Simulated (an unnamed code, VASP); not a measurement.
**Mg3Zn2O5: VASP beside the unnamed code**

```
Mg Zn O
1.0
     2.96474    0.03557   -0.01608
    -0.05018   -4.22098   -0.01508
    -1.41718    2.06604   -7.54163
Mg Zn O
3 2 5
Direct
  0.63276 0.58650 0.18448
  0.36135 0.45355 0.77737
  0.91600 0.01763 0.01032
  0.20977 0.17776 0.37658
  0.81875 0.80949 0.63170
  0.41822 0.89826 0.81354
  0.13024 0.69719 0.40878
  0.06068 0.52898 0.98530
  0.83683 0.27238 0.60857
  0.61540 0.05827 0.20336
```

Alike in both runs: task relaxation of cell and atoms; functional PBE; k mesh 4 × 4 × 4; occupations gaussian, width 0.1 eV; no spin polarisation.

|  | VASP | unnamed code |
| --- | --- | --- |
| version | VASP 6.6.1 | unnamed code |
| potentials or method | VASP PAW PBE potentials, release 64 (Mg, Zn, O) | scalar-relativistic, plane waves, PAW |
| plane-wave cutoff (eV) | 600 | 420 |
| valence electrons in the cell | 60 | 84 |

|  | VASP | unnamed code | unnamed code less VASP |
| --- | --- | --- | --- |
| gap on the k mesh at the Fermi level, each at its own relaxed structure (eV) | 2.54 | 2.56 | +0.023 |
| relaxed volume (Å³/atom) | 9.83 | 9.84 | +0.011 |
| relaxed length of the cell vector where the two differ most in proportion (Å) | 8.006 | 8.011 | +0.0048 |

VASP's potentials hold 60 valence electrons a cell and the unnamed code's 84, so a difference there can come from the potentials and not from the codes.

The k mesh is coarse, so the values compare programs but aren't converged.

How long it took:

- unnamed code: 22 s of wall time on 4 threads of an Intel Xeon 6975P-C (Granite Rapids), started by `dft run input.yaml --threads 4 --pin off --max-ram 8192MiB --backend cpu --events-out ev --progress --plain --runs-dir out`.

Each run was timed once on a shared host, so it is rough. The unnamed code's time covers its whole relaxation, of 8 steps. The unnamed code was a development build.
